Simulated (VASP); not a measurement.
# Co (Pm-3m) in VASP: notebook, part 2 of 2

VASP 6.6.1.

**3. Single point, PBEsol (volume scaled by 0.92)**

The input, INCAR:

```
ALGO = Normal
EDIFF = 1E-6
ENCUT = 520
GGA = PS
ISIF = 2
ISMEAR = -1
LASPH = T
LCHARG = F
LREAL = F
LWAVE = F
NBANDS = 10
NELM = 100
PREC = Accurate
SIGMA = 0.1
```

The input, KPOINTS:

```
k-points
0
Gamma
  16 16 16
```

The input, POSCAR:

```
Co
1.0
    2.1881732648      0.0000000000      0.0000000000
    0.0000000000      2.1881732648      0.0000000000
    0.0000000000      0.0000000000      2.1881732648
Co
1
Direct
    0.0000000000      0.0000000000      0.0000000000
```

Potentials or basis: VASP PAW PBE potentials, release 64 (Co).

Launch:

```console
> cat potpaw_PBE.64/Co/POTCAR > POTCAR
> mpirun -np 1 vasp_std > vasp.out
```

OUTCAR:

```text
EDIFF = 1E-6
   ENCUT = 520
   GGA = PS
   ISIF = 2
   ISMEAR = -1
   LASPH = T
   LREAL = F
   NELM = 100
   PREC = Accurate

 ion  position               nearest neighbor table
   1  0.000  0.000  0.000-

  LATTYP: Found a simple cubic cell.
 ALAT       =     2.1881732648

  Lattice vectors:

 A1 = (   2.1881732648,   0.0000000000,   0.0000000000)
 A2 = (   0.0000000000,   2.1881732648,   0.0000000000)
 A3 = (   0.0000000000,   0.0000000000,   2.1881732648)

Analysis of symmetry for initial positions (statically):
=====================================================================
 Subroutine PRICEL returns:
 Original cell was already a primitive cell.

 Routine SETGRP: Setting up the symmetry group for a
 simple cubic supercell.

 Subroutine GETGRP returns: Found 48 space group operations
 (whereof 48 operations were pure point group operations)
 out of a pool of 48 trial point group operations.

The static configuration has the point symmetry O_h .

Analysis of symmetry for dynamics (positions and initial velocities):
=====================================================================
 Subroutine PRICEL returns:
 Original cell was already a primitive cell.

 Routine SETGRP: Setting up the symmetry group for a
 simple cubic supercell.

 Subroutine GETGRP returns: Found 48 space group operations
 (whereof 48 operations were pure point group operations)
 out of a pool of 48 trial point group operations.

The dynamic configuration has the point symmetry O_h .

 Subroutine INISYM returns: Found 48 space group operations
 (whereof 48 operations are pure point group operations),
 and found     1 'primitive' translations

----------------------------------------------------------------------------------------

                                     Primitive cell

  volume of cell :      10.4772

  direct lattice vectors                    reciprocal lattice vectors
     2.188173265  0.000000000  0.000000000     0.457002202  0.000000000  0.000000000
     0.000000000  2.188173265  0.000000000     0.000000000  0.457002202  0.000000000
     0.000000000  0.000000000  2.188173265     0.000000000  0.000000000  0.457002202

  length of vectors
     2.188173265  2.188173265  2.188173265     0.457002202  0.457002202  0.457002202

  position of ions in fractional coordinates (direct lattice)
     0.000000000  0.000000000  0.000000000

  ion indices of the primitive-cell ions
   primitive index   ion index
                 1           1

----------------------------------------------------------------------------------------

 KPOINTS: k-points

Automatic generation of k-mesh.
 Grid dimensions read from file:
 generate k-points for:   16   16   16

 Generating k-lattice:

  Cartesian coordinates                     Fractional coordinates (reciprocal lattice)
     0.028562638  0.000000000  0.000000000     0.062500000  0.000000000  0.000000000
     0.000000000  0.028562638  0.000000000     0.000000000  0.062500000  0.000000000
     0.000000000  0.000000000  0.028562638     0.000000000  0.000000000  0.062500000

  Length of vectors
     0.028562638  0.028562638  0.028562638

  Shift w.r.t. Gamma in fractional coordinates (k-lattice)
     0.000000000  0.000000000  0.000000000

 Subroutine IBZKPT returns following result:
 ===========================================

 Found    165 irreducible k-points:

 Following reciprocal coordinates:
            Coordinates               Weight
  0.000000  0.000000  0.000000      1.000000
  0.062500  0.000000  0.000000      6.000000
  0.125000  0.000000  0.000000      6.000000
  0.187500  0.000000  0.000000      6.000000
  0.250000  0.000000  0.000000      6.000000
  0.312500  0.000000  0.000000      6.000000
[... 16 lines left out ...]
  0.437500  0.125000  0.000000     24.000000
  0.500000  0.125000  0.000000     12.000000
 [... further k-points ...]
   k-points           NKPTS =    165   k-points in BZ     NKDIM =    165   number of bands    NBANDS=     10
   number of dos      NEDOS =    301   number of ions     NIONS =      1
   total plane-waves  NPLWV =   4096
   dimension x,y,z NGX =    16 NGY =   16 NGZ =   16
   dimension x,y,z NGXF=    32 NGYF=   32 NGZF=   32
   ions per type =               1
   NGX,Y,Z   is equivalent  to a cutoff of  12.16, 12.16, 12.16 a.u.
   NGXF,Y,Z  is equivalent  to a cutoff of  24.31, 24.31, 24.31 a.u.
 SYSTEM =  unknown system
   PREC   = accura    normal or accurate (medium, high low for compatibility)
   ISTART =      0    job   : 0-new  1-cont  2-samecut
   ICHARG =      2    charge: 1-file 2-atom 10-const
   ISPIN  =      1    spin polarized calculation?
   LNONCOLLINEAR =      F non collinear calculations
   LSORBIT =      F    spin-orbit coupling
   LASPH  =      T    aspherical Exc in radial PAW
   ENCUT  =  520.0 eV  38.22 Ry    6.18 a.u.   4.07  4.07  4.07*2*pi/ulx,y,z
   NELM   =    100;   NELMIN=  2; NELMDL= -5     # of ELM steps
   EDIFF  = 0.1E-05   stopping-criterion for ELM
   LREAL  =      F    real-space projection
   EDIFFG = 0.1E-04   stopping-criterion for IOM
   NSW    =      0    number of steps for IOM
   IBRION =     -1    ionic relax: 0-MD 1-quasi-New 2-CG
   NFREE  =      0    steps in history (QN), initial steepest desc. (CG)
   ISIF   =      2    stress and relaxation
   ISYM   =      2    0-nonsym 1-usesym 2-fastsym
   POTIM  = 0.5000    time-step for ionic-motion
   TEBEG  =    0.0;   TEEND  =   0.0 temperature during run
   PSTRESS=    0.0 pullay stress
   NELECT =       9.0000    total number of electrons
   NUPDOWN=      -1.0000    fix difference up-down
   EMIN   =  10.00;   EMAX   =-10.00  energy-range for DOS
   EFERMI =   0.00;   METHOD = LEGACY
   ISMEAR =    -1;   SIGMA  =   0.10  broadening in eV -4-tet -1-fermi 0-gaus
   EFERMI_NEDOS =   21; number of points for ismear=-14 and -15
   IALGO  =     38    algorithm
   IMIX   =      4    mixing-type and parameters
     AMIX     =   0.40;   BMIX     =  1.00
     AMIX_MAG =   1.60;   BMIX_MAG =  1.00
  volume/ion in A,a.u.               =      10.48        70.70
  Fermi-wavevector in a.u.,A,eV,Ry     =   1.556231  2.940849 32.951321  2.421854
  Thomas-Fermi vector in A             =   2.660057
   LORBIT       =      0    0 simple, 1 ext, 2 COOP (PROOUT), +10 PAW based schemes
   GGA     = PS    functional components
   LHFCALC =     F    Hartree Fock is set to
   AEXX    =    0.0000 exact exchange contribution
   IVDW    =     0    specifies the selected vdW correction
   LEPSILON=     F    determine dielectric tensor
   LRPA    =     F    only Hartree local field effects (RPA)
 non-spin polarized calculation
  energy-cutoff  :      520.00
  volume of cell :       10.48
 maximum number of plane-waves:       300
   NGX =  9   NGY =  9   NGZ =  9

 number of electron       9.0000013 magnetization

 Free energy of the ion-electron system (eV)
  ---------------------------------------------------
  ext. energy  EPLUGINS =         0.00000000
  ---------------------------------------------------
  free energy    TOTEN  =        -6.68159638 eV

  energy without entropy =       -6.60140234  energy(sigma->0) =       -6.64149936

 E-fermi :  10.6857     XC(G=0): -13.6926

 val. band max:       10.6776631666   @ k =   0.4375   0.2500   0.0000
 cond. band min:      10.6864861420   @ k =   0.5000   0.4375   0.3125
 fundamental gap:      0.0088229755
 Fermi energy:        10.6856714276

 k-point     1 :       0.0000    0.0000    0.0000
  band No.  band energies     occupation
      1       1.5898      2.00000
      2       6.3842      2.00000
      3       6.3842      2.00000
      4      11.2830      0.00508
      5      11.2830      0.00508
      6      11.2830      0.00508
      7      32.5305      0.00000
      8      32.5305      0.00000
      9      32.5305      0.00000
     10      37.0146      0.00000

 k-point     2 :       0.0625    0.0000    0.0000
  band No.  band energies     occupation
      1       1.7247      2.00000
      2       6.4080      2.00000
      3       6.4619      2.00000
      4      11.2143      0.01007
      5      11.2143      0.01007
      6      11.2884      0.00481
      7      30.9249      0.00000
      8      32.7222      0.00000
      9      32.7222      0.00000
     10      36.9915      0.00000
[... 274 lines left out ...]
 k-point    24 :       0.5000    0.1250    0.0000
  band No.  band energies     occupation
      1       6.6829      2.00000
      2       7.4062      2.00000
      3       7.7822      2.00000
      4       9.7160      1.99988
      5      11.2028      0.01129
      6      11.2658      0.00603
      7      16.3920      0.00000
      8      33.8151      0.00000
      9      37.3952      0.00000
     10      38.7196      0.00000

 [... further k-points ...]
[... 5 lines left out ...]
  --------------------------------------------------------------------------------------
  -------------------------------------------------------------------------------------
  Total        1.2812461      1.2812461      1.2812461      0.0000000      0.0000000     -0.0000000
  in kB      195.9286777    195.9286777    195.9286777      0.0000000      0.0000000     -0.0000000
  external PRESSURE =     195.9286777 kB  Pullay stress =       0.0000000 kB

 VOLUME and BASIS-vectors are now :
 -----------------------------------------------------------------------------
  energy-cutoff  :      520.00
  volume of cell :       10.48
      direct lattice vectors                 reciprocal lattice vectors
     2.188173265  0.000000000  0.000000000     0.457002202  0.000000000  0.000000000
     0.000000000  2.188173265  0.000000000     0.000000000  0.457002202  0.000000000
     0.000000000  0.000000000  2.188173265     0.000000000  0.000000000  0.457002202

 POSITION                                       TOTAL-FORCE (eV/Angst)
 -----------------------------------------------------------------------------------
      0.00000      0.00000      0.00000         0.000000      0.000000      0.000000
 -----------------------------------------------------------------------------------
    total drift:                                0.000000      0.000000      0.000000

  FREE ENERGIE OF THE ION-ELECTRON SYSTEM (eV)
  ---------------------------------------------------
  free  energy   TOTEN  =        -6.6815963806 eV

  energy  without entropy=       -6.6014023376  energy(sigma->0) =       -6.64149936
```

It took 24 s on 1 thread of AMD EPYC 7R13, shared host; peak memory 0.1 GiB.

What came out:

| Property | Result |
| --- | --- |
| Free energy | -6.6816 eV |
| Pressure | 19.6 GPa |

Levels at points of the mesh, in eV from the Fermi level:
```csv
k point,band 1,band 2,band 3,band 4,band 5,band 6,band 7,band 8,band 9
"(0.00, 0.00, 0.00)",-9.10,-4.30,-4.30,0.60,0.60,0.60,21.84,21.84,21.84
"(0.50, 0.00, 0.00)",-4.41,-3.65,-1.54,-1.02,-1.02,0.74,5.67,25.47,29.27
"(0.50, 0.50, 0.00)",-5.36,-3.04,-0.68,-0.68,1.68,5.97,5.97,12.88,15.08
"(0.50, 0.50, 0.50)",-3.94,-3.94,-3.94,1.77,1.77,13.68,14.21,14.21,14.21
```

Caveat: the PAW data sets were made with another functional, which shifts forces and pressure a little; the run has no spin polarisation.

**4. Single point, PBEsol (volume scaled by 0.96)**

The input, INCAR:

```
ALGO = Normal
EDIFF = 1E-6
ENCUT = 520
GGA = PS
ISIF = 2
ISMEAR = -1
LASPH = T
LCHARG = T
LELF = T
LREAL = F
LVHAR = T
LWAVE = F
NBANDS = 10
NELM = 80
PREC = Accurate
SIGMA = 0.1
```

KPOINTS is that of step 3.

The input, POSCAR:

```
Co
1.0
    2.2194371068      0.0000000000      0.0000000000
    0.0000000000      2.2194371068      0.0000000000
    0.0000000000      0.0000000000      2.2194371068
Co
1
Direct
    0.0000000000      0.0000000000      0.0000000000
```

Potentials or basis: VASP PAW PBE potentials, release 64 (Co).

Launch:

```console
> cat potpaw_PBE.64/Co/POTCAR > POTCAR
> mpirun -np 1 vasp_std > vasp.out
```

OUTCAR:

```text
EDIFF = 1E-6
   ENCUT = 520
   GGA = PS
   ISIF = 2
   ISMEAR = -1
   LASPH = T
   LREAL = F
   NELM = 80
   PREC = Accurate

 ion  position               nearest neighbor table
   1  0.000  0.000  0.000-

  LATTYP: Found a simple cubic cell.
 ALAT       =     2.2194371068

  Lattice vectors:

 A1 = (   2.2194371068,   0.0000000000,   0.0000000000)
 A2 = (   0.0000000000,   2.2194371068,   0.0000000000)
 A3 = (   0.0000000000,   0.0000000000,   2.2194371068)

Analysis of symmetry for initial positions (statically):
=====================================================================
 Subroutine PRICEL returns:
 Original cell was already a primitive cell.

 Routine SETGRP: Setting up the symmetry group for a
 simple cubic supercell.

 Subroutine GETGRP returns: Found 48 space group operations
 (whereof 48 operations were pure point group operations)
 out of a pool of 48 trial point group operations.

The static configuration has the point symmetry O_h .

Analysis of symmetry for dynamics (positions and initial velocities):
=====================================================================
[... 157 lines left out ...]

 val. band max:       10.0147374026   @ k =   0.4375   0.2500   0.0000
 cond. band min:      10.0230092704   @ k =   0.5000   0.2500   0.0000
 fundamental gap:      0.0082718678
 Fermi energy:        10.0219358554

 k-point     1 :       0.0000    0.0000    0.0000
  band No.  band energies     occupation
      1       1.2146      2.00000
      2       5.9686      2.00000
      3       5.9686      2.00000
      4      10.5816      0.00740
      5      10.5816      0.00740
      6      10.5816      0.00740
      7      31.3198      0.00000
      8      31.3198      0.00000
      9      31.3198      0.00000
     10      35.6577      0.00000
[... 287 lines left out ...]
 k-point    24 :       0.5000    0.1250    0.0000
  band No.  band energies     occupation
      1       6.1889      2.00000
      2       6.9219      2.00000
      3       7.2994      2.00000
      4       9.1145      1.99977
      5      10.5065      0.01561
      6      10.6120      0.00546
      7      15.4380      0.00000
      8      32.7034      0.00000
      9      35.9038      0.00000
     10      37.4868      0.00000

 [... further k-points ...]
[... 5 lines left out ...]
  --------------------------------------------------------------------------------------
  -------------------------------------------------------------------------------------
  Total        0.5591337      0.5591337      0.5591337      0.0000000     -0.0000000     -0.0000000
  in kB       81.9403384     81.9403384     81.9403384      0.0000000     -0.0000000     -0.0000000
  external PRESSURE =      81.9403384 kB  Pullay stress =       0.0000000 kB

 VOLUME and BASIS-vectors are now :
 -----------------------------------------------------------------------------
  energy-cutoff  :      520.00
  volume of cell :       10.93
      direct lattice vectors                 reciprocal lattice vectors
     2.219437107  0.000000000  0.000000000     0.450564694  0.000000000  0.000000000
     0.000000000  2.219437107  0.000000000     0.000000000  0.450564694  0.000000000
     0.000000000  0.000000000  2.219437107     0.000000000  0.000000000  0.450564694

 POSITION                                       TOTAL-FORCE (eV/Angst)
 -----------------------------------------------------------------------------------
      0.00000      0.00000      0.00000         0.000000      0.000000      0.000000
 -----------------------------------------------------------------------------------
    total drift:                                0.000000      0.000000     -0.000000

  FREE ENERGIE OF THE ION-ELECTRON SYSTEM (eV)
  ---------------------------------------------------
  free  energy   TOTEN  =        -6.7204335711 eV

  energy  without entropy=       -6.6356049577  energy(sigma->0) =       -6.67801926
```

stdout:

```text
POSCAR found type information on POSCAR Co
 POSCAR found :  1 types and       1 ions
 scaLAPACK will be used
 -----------------------------------------------------------------------------
|                                                                             |
|                                                                             |
|     You enforced a specific xc type in the INCAR file but a different       |
|     I HOPE YOU KNOW WHAT YOU ARE DOING!                                     |
|                                                                             |
 -----------------------------------------------------------------------------

 LDA part: xc-table for (Slater+PW92), standard interpolation
 POSCAR, INCAR and KPOINTS ok, starting setup
 FFT: planning ... GRIDC
 FFT: planning ... GRID_SOFT
 FFT: planning ... GRID
 WAVECAR not read
 entering main loop
```

Wall time 30 s (1 thread of AMD EPYC 7R13, shared host); peak memory 0.1 GiB.

Results:

```
Free energy : -6.7204 eV
Pressure    : 8.2 GPa
```

Caveat: the PAW data sets were made with another functional, which shifts forces and pressure a little; the run has no spin polarisation. Spin polarisation is off, so any magnetic state and its effect on volume and gap are missing.

**5. Summary**

```csv
cell,k mesh,gap on the mesh (eV),pressure (GPa)
"a = 2.250 Å, 1 atom",14 × 14 × 14,none,-1.0
"a = 2.188 Å, 1 atom",16 × 16 × 16,none,19.6
"a = 2.219 Å, 1 atom",16 × 16 × 16,none,8.2
```

Alike in all rows: task single point; level PBEsol; potentials or basis VASP PAW PBE potentials, release 64 (Co); no spin polarisation; cutoff (eV) 520; smearing fermi-dirac 0.1 eV.

Caveats: the PAW data sets were made with another functional, which shifts forces and pressure a little; the run has no spin polarisation.

Absolute energies hang on the potentials; compare differences alone.
